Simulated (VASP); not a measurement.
A run of VASP 6.6.1 is set up as follows.

Contents of INCAR:

```
SYSTEM = Nb2SiO
PREC = Accurate
ENCUT = 600
EDIFF = 1E-6
ISMEAR = 0
SIGMA = 0.1
LREAL = .False.
LASPH = .True.
NELM = 200
ALGO = Normal
ISIF = 2
LWAVE = .False.
LCHARG = .True.
ISPIN = 2
MAGMOM = 0 0 0 0
LORBIT = 11
LMAXMIX = 4
GGA = PE
LELF = .True.
LVHAR = .True.
NBANDS = 30
GGA_COMPAT = .False.
```

Contents of KPOINTS:

```
regular mesh
0
Gamma
  4 4 6
  0 0 0
```

File POSCAR:

```
Nb2SiO
1.0
    4.1788393071      0.0000000000      0.0000000000
    0.0000000000      4.1788393071      0.0000000000
    0.0000000000      0.0000000000      3.4703259930
Nb Si O
2 1 1
Direct
    0.0000000000      0.5000000000      0.0000000000
    0.5000000000      0.0000000000      0.0000000000
    0.0000000000      0.0000000000      0.5000000000
    0.5000000000      0.5000000000      0.0000000000
```

Potentials or basis: VASP PAW PBE potentials, release 64 (Nb_sv, Si, O).

Launch:

```console
$ cat potpaw_PBE.64/Nb_sv/POTCAR potpaw_PBE.64/Si/POTCAR potpaw_PBE.64/O/POTCAR > POTCAR
$ mpirun -np 1 vasp_std > vasp.out
```

(1) Predict the pressure.

(2) Predict the band gap on the k mesh.

(3) Predict the net moment.

Answers

(1) -0.1 GPa.

(2) zero (filled and empty bands overlap).

(3) 0.00 μB per cell.

Caveat: the k points lie up to 0.38 Å⁻¹ apart, too coarse for converged energies and pressures of a metal.

The PBE single point behind this (4 atoms in its input) took 66 s on one MPI rank of Intel Xeon 8481C. The host was shared with other jobs.
